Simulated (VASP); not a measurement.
**Ni: single point with HSE06**

Ni:

```
Ni
1.0
     0.00000    1.74322    1.74322
     1.74322    0.00000    1.74322
     1.74322    1.74322    0.00000
Ni
1
Direct
  0.00000 0.00000 0.00000
```

```json
{
  "Program": "VASP 6.6.1",
  "Task": "single point",
  "Functional": "HSE06",
  "Potentials or basis": "VASP PAW PBE potentials, release 64 (Ni)",
  "Cutoff": "520 eV",
  "k mesh": "6 × 6 × 6",
  "Occupations": "fermi-dirac, width 0.1 eV",
  "Spin": "no spin polarisation",
  "Dipole correction": "no",
  "Grid for exact exchange (PRECFOCK)": "Normal",
  "Further INCAR settings": "ALGO = Normal; EDIFF = 1e-06; NBANDS = 11",
  "Share of exact exchange": "0.25",
  "Screening parameter": "0.2079 1/Å"
}
```

The pressure is -2.6 GPa and the band gap on the k mesh is zero (bands 5 and 6 overlap by 2.12 eV).

Levels at points of the mesh, in eV from the Fermi level:
```tsv
k point	band 1	band 2	band 3	band 4	band 5	band 6	band 7	band 8	band 9	band 10
(0.00, 0.00, 0.00)	-9.45	-2.39	-2.39	-2.39	-1.63	-1.63	25.92	30.36	30.36	30.36
(0.50, 0.00, 0.00)	-5.11	-2.72	-2.72	-0.16	-0.16	0.53	7.89	24.33	27.65	27.65
(0.50, 0.50, 0.00)	-5.39	-4.48	-0.73	0.49	0.49	3.66	11.41	17.15	17.15	22.56
```

Wall time 4.2 min on 1 thread of AMD EPYC 7R13 Processor (Zen 3), on a shared host, peak memory 0.19 GiB.

Caveat: the k points lie up to 0.52 Å⁻¹ apart, too coarse for converged energies and pressures of a metal; the PAW data sets were made with another functional, which shifts forces and pressure a little; the run has no spin polarisation. Spin polarisation is off, so any magnetic state and its effect on volume and gap are missing.
